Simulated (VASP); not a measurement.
Input of a VASP 6.6.1 run:

Contents of INCAR:

```
PREC     = Accurate       # precision mode
ENCUT    = 400            # plane-wave cutoff, eV
EDIFF    = 1E-6           # SCF threshold, eV
ISMEAR   = 1              # smearing method
SIGMA    = 0.15           # smearing width, eV
LREAL    = F              # projectors in reciprocal space
LASPH    = T              # aspherical terms in the spheres
NELM     = 120            # most SCF steps
ALGO     = Normal         # electronic algorithm
ISIF     = 2              # what is computed and relaxed
LWAVE    = F              # write WAVECAR
LCHARG   = F              # write CHGCAR
GGA      = PE             # functional
NBANDS   = 53             # bands
GGA_COMPAT= F
```

Contents of KPOINTS:

```
Automatic mesh
0
Gamma
  3 4 2
```

POSCAR

```
Nb2Pd5Pt
1.0
   -1.9186670000      2.0700540000      4.2060380000
    4.0096550000      0.0504020000      0.0600120000
    2.0194710000      6.0880430000     -4.0963080000
Nb Pt Pd
2 1 5
Direct
    0.9769624711      0.9465133241      0.9846929078
    0.4959661414      0.0112787526      0.4738760606
    0.1578934616      0.2833937543      0.6413440897
    0.6344127281      0.2419771249      0.1415231895
    0.3463045430      0.7721795404      0.8704985333
    0.8732377648      0.7438693915      0.3751803604
    0.2460057520      0.4681492804      0.2534965915
    0.7361753280      0.5023915832      0.7518941271
```

Potentials or basis: VASP PAW PBE potentials, release 64 (Nb_sv, Pt, Pd).

Launch:

```console
$ cat potpaw_PBE.64/Nb_sv/POTCAR potpaw_PBE.64/Pt/POTCAR potpaw_PBE.64/Pd/POTCAR > POTCAR
$ mpirun -np 1 vasp_std > vasp.out
```

**Question.** Estimate the band gap on the k mesh.

**Answer.** Zero (bands 43 and 44 overlap by 0.47 eV).

**Question.** Predict the largest force.

**Answer.** 1.765 eV/Å.

**Question.** Estimate the pressure.

**Answer.** -11.9 GPa.

Forces on the atoms (eV/Å):
```
Nb   1.068  0.413 -0.195
Nb  -0.119  1.133 -0.952
Pt  -0.082 -1.754 -0.174
Pd  -0.151 -1.153  0.365
Pd  -1.072  1.091  0.411
Pd  -0.086  0.302  0.095
Pd   0.569 -0.194  0.073
Pd  -0.126  0.163  0.378
```

Caveat: the k points lie up to 0.45 Å⁻¹ apart; spin-orbit coupling is left out, which moves the levels of the heavy elements; forces of over 1 eV/Å act on the atoms, so gaps and moduli don't describe the material at rest.

Time and hardware: the PBE single point behind this (8 atoms in its input) took 97 s of wall time on one MPI rank of Intel Xeon (Emerald Rapids). The host was shared, so the time is rough.
